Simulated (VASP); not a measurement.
# Nd2H3 (P-6m2) in VASP: single point with PBE

Aim: the single point of Nd2H3 with PBE.

Everything below comes from runs of VASP 6.6.1. Logs are shortened: lines on timing, memory, paths and dates and some standing lists are left out, and cuts for length are marked.

## Step 1: The cell of the first run

It takes space group P-6m2 (No. 187, hexagonal). The conventional cell has a = 5.604 Å, b = 5.604 Å, c = 3.345 Å, α = 90.00°, β = 90.00°, γ = 120.00°. Within 4.3 Å of Nd (site symmetry -6m2) lie 5 Nd at 3.24 to 3.35 Å and 12 H at 3.26 Å. Nd (site symmetry -6m2) has 6 H at 2.33 Å within 3.1 Å. Within 3.1 Å of H (site symmetry mm2) lie 2 Nd at 2.33 Å and 4 H at 2.79 to 2.81 Å.

The cell was generated, and may not be a known phase.

## Step 2: Single point, PBE

Input file INCAR:

```
SYSTEM = Nd2H3
ALGO = Normal
EDIFF = 1E-6
ENCUT = 600
GGA = PE
GGA_COMPAT = .False.
ISIF = 2
ISMEAR = 0
LASPH = .True.
LCHARG = .True.
LELF = .True.
LMAXMIX = 6
LREAL = .False.
LVHAR = .True.
LWAVE = .False.
NBANDS = 24
NELM = 200
PREC = Accurate
SIGMA = 0.2
```

Input file KPOINTS:

```
k-points
0
Gamma
  4 4 5
  0 0 0
```

Input file POSCAR:

```
Nd2H3
1.0
    5.6035577972      0.0000000000      0.0000000000
   -2.8017788986      4.8528234040      0.0000000000
    0.0000000000      0.0000000000      3.3454505549
Nd H
2 3
Direct
    0.0000000000      0.0000000000      0.5000000000
    0.6666666667      0.3333333333      0.5000000000
    0.4993654203      0.5006345797      0.0000000000
    0.4993654203      0.9987308406      0.0000000000
    0.0012691594      0.5006345797      0.0000000000
```

Potentials or basis: VASP PAW PBE potentials, release 64 (Nd, H).

Command:

```bash
$ cat potpaw_PBE.64/Nd/POTCAR potpaw_PBE.64/H/POTCAR > POTCAR
$ mpirun -np 1 vasp_std > vasp.out
```

OUTCAR:

```text
SYSTEM = Nd2H3
   EDIFF = 1E-6
   ENCUT = 600
   GGA = PE
   ISIF = 2
   ISMEAR = 0
   LASPH = .True.
   LREAL = .False.
   NELM = 200
   PREC = Accurate

 ion  position               nearest neighbor table
   1  0.000  0.000  0.500-   2 3.24   2 3.24   2 3.24
   2  0.667  0.333  0.500-   1 3.24   1 3.24   1 3.24
   3  0.499  0.501  0.000-
   4  0.499  0.999  0.000-
   5  0.001  0.501  0.000-

  LATTYP: Found a hexagonal cell.
 ALAT       =     5.6035577972
 C/A-ratio  =     0.5970225839

  Lattice vectors:

 A1 = (   5.6035577972,   0.0000000000,   0.0000000000)
 A2 = (  -2.8017788986,   4.8528234040,   0.0000000000)
 A3 = (   0.0000000000,   0.0000000000,   3.3454505549)

Analysis of symmetry for initial positions (statically):
=====================================================================
 Subroutine PRICEL returns:
 Original cell was already a primitive cell.

 Routine SETGRP: Setting up the symmetry group for a
 hexagonal supercell.

 Subroutine GETGRP returns: Found 12 space group operations
 (whereof 12 operations were pure point group operations)
 out of a pool of 24 trial point group operations.

The static configuration has the point symmetry D_3h.

Analysis of symmetry for dynamics (positions and initial velocities):
=====================================================================
 Subroutine PRICEL returns:
 Original cell was already a primitive cell.

 Routine SETGRP: Setting up the symmetry group for a
 hexagonal supercell.

 Subroutine GETGRP returns: Found 12 space group operations
 (whereof 12 operations were pure point group operations)
 out of a pool of 24 trial point group operations.

The dynamic configuration has the point symmetry D_3h.

 Subroutine INISYM returns: Found 12 space group operations
 (whereof 12 operations are pure point group operations),
 and found     1 'primitive' translations

----------------------------------------------------------------------------------------

                                     Primitive cell

  volume of cell :      90.9731

[... 76 lines left out ...]
   LNONCOLLINEAR =      F non collinear calculations
   LSORBIT =      F    spin-orbit coupling
   LASPH  =      T    aspherical Exc in radial PAW
   ENCUT  =  600.0 eV  44.10 Ry    6.64 a.u.  11.19 11.19  6.68*2*pi/ulx,y,z
   NELM   =    200;   NELMIN=  2; NELMDL= -5     # of ELM steps
   EDIFF  = 0.1E-05   stopping-criterion for ELM
   LREAL  =      F    real-space projection
   EDIFFG = 0.1E-04   stopping-criterion for IOM
   NSW    =      0    number of steps for IOM
   IBRION =     -1    ionic relax: 0-MD 1-quasi-New 2-CG
   NFREE  =      0    steps in history (QN), initial steepest desc. (CG)
   ISIF   =      2    stress and relaxation
   ISYM   =      2    0-nonsym 1-usesym 2-fastsym
   POTIM  = 0.5000    time-step for ionic-motion
   TEBEG  =    0.0;   TEEND  =   0.0 temperature during run
   PSTRESS=    0.0 pullay stress
   NELECT =      31.0000    total number of electrons
   NUPDOWN=      -1.0000    fix difference up-down
   EMIN   =  10.00;   EMAX   =-10.00  energy-range for DOS
   EFERMI =   0.00;   METHOD = LEGACY
   ISMEAR =     0;   SIGMA  =   0.20  broadening in eV -4-tet -1-fermi 0-gaus
   EFERMI_NEDOS =   21; number of points for ismear=-14 and -15
   IALGO  =     38    algorithm
   IMIX   =      4    mixing-type and parameters
     AMIX     =   0.40;   BMIX     =  1.00
     AMIX_MAG =   1.60;   BMIX_MAG =  1.00
  volume/ion in A,a.u.               =      18.19       122.78
  Fermi-wavevector in a.u.,A,eV,Ry     =   1.143469  2.160843 17.789909  1.307521
  Thomas-Fermi vector in A             =   2.280164
   LORBIT       =      0    0 simple, 1 ext, 2 COOP (PROOUT), +10 PAW based schemes
   GGA     = PE    functional components
   LHFCALC =     F    Hartree Fock is set to
   AEXX    =    0.0000 exact exchange contribution
   IVDW    =     0    specifies the selected vdW correction
   LEPSILON=     F    determine dielectric tensor
   LRPA    =     F    only Hartree local field effects (RPA)
 non-spin polarized calculation
 Gauss-broadening in eV      SIGMA  =   0.20
  energy-cutoff  :      600.00
  volume of cell :       90.97
 maximum number of plane-waves:      3057
 NGX is ok and might be reduce to    48

 number of electron      31.0000002 magnetization

 Free energy of the ion-electron system (eV)
  ---------------------------------------------------
  ext. energy  EPLUGINS =         0.00000000
  ---------------------------------------------------
  free energy    TOTEN  =       -18.95985237 eV

  energy without entropy =      -18.21496963  energy(sigma->0) =      -18.58741100

 E-fermi :   3.0571     XC(G=0):  -9.0968

 val. band max:        3.0517092190   @ k =   0.2500   0.2500   0.0000
 cond. band min:       3.0635479550   @ k =   0.2500   0.2500   0.4000
 fundamental gap:      0.0118387359
 Fermi energy:         3.0570606953

 k-point     1 :       0.0000    0.0000    0.0000
  band No.  band energies     occupation
      1     -34.4099      2.00000
      2     -33.8295      2.00000
      3     -16.1393      2.00000
      4     -16.1393      2.00000
      5     -15.0827      2.00000
      6     -14.9801      2.00000
[... 313 lines left out ...]
     23       3.3098      0.07397
     24       3.4234      0.00958

------------------------ aborting loop because EDIFF is reached ----------------------------------------

  FORCE on cell =-STRESS in cart. coord.  units (eV):
  Direction    XX          YY          ZZ          XY          YZ          ZX
  --------------------------------------------------------------------------------------
  -------------------------------------------------------------------------------------
  Total       -2.5007484     -2.5007484     -4.4573769      0.0000000     -0.0000000      0.0000000
  in kB      -44.0420604    -44.0420604    -78.5013238      0.0000000     -0.0000000      0.0000000
  external PRESSURE =     -55.5284815 kB  Pullay stress =       0.0000000 kB

 VOLUME and BASIS-vectors are now :
 -----------------------------------------------------------------------------
  energy-cutoff  :      600.00
  volume of cell :       90.97
      direct lattice vectors                 reciprocal lattice vectors
     5.603557797  0.000000000  0.000000000     0.178458050  0.103032803  0.000000000
    -2.801778899  4.852823404  0.000000000     0.000000000  0.206065607  0.000000000
     0.000000000  0.000000000  3.345450555     0.000000000  0.000000000  0.298913400

 POSITION                                       TOTAL-FORCE (eV/Angst)
 -----------------------------------------------------------------------------------
      0.00000      0.00000      1.67273         0.000000     -0.000000      0.000000
      2.80178      1.61761      1.67273         0.000000     -0.000000      0.000000
      1.39556      2.42949      0.00000         0.109012     -0.062938     -0.000000
      0.00000      4.84666      0.00000         0.000000      0.125876      0.000000
     -1.39556      2.42949      0.00000        -0.109012     -0.062938     -0.000000
 -----------------------------------------------------------------------------------
    total drift:                               -0.000000      0.000000      0.000000

  FREE ENERGIE OF THE ION-ELECTRON SYSTEM (eV)
  ---------------------------------------------------
  free  energy   TOTEN  =       -18.9598523653 eV

  energy  without entropy=      -18.2149696278  energy(sigma->0) =      -18.58741100
```

Run time: 3.3 min. Hardware: 1 thread of Intel Xeon 8481C, shared host; peak memory 0.25 GiB.

What came out:

```
Free energy            : -18.9599 eV
Pressure               : -5.6 GPa
Largest force          : 0.126 eV/Å
Band gap on the k mesh : zero (an odd number of electrons rules out a gap without spin polarisation)
```

Forces in eV/Å, atoms in the order of the input:
```
Nd   0.000  0.000  0.000
Nd   0.000  0.000  0.000
H    0.109 -0.063  0.000
H    0.000  0.126  0.000
H   -0.109 -0.063  0.000
```

Stress tensor (GPa, compression positive):
```
-4.40  0.00  0.00
 0.00 -4.40  0.00
 0.00  0.00 -7.85
```

Caveat: the k points lie up to 0.38 Å⁻¹ apart, too coarse for converged energies and pressures of a metal; the highest band is partly filled, so the run has too few bands; spin-orbit coupling is left out, which moves the levels of the heavy elements; an odd number of electrons without spin polarisation forces a metal; a magnetic or distorted state may lie lower; semilocal functionals describe open f shells poorly, which spoils levels, moments and volumes. Spin polarisation is off, so any magnetic state and its effect on volume and gap are missing.
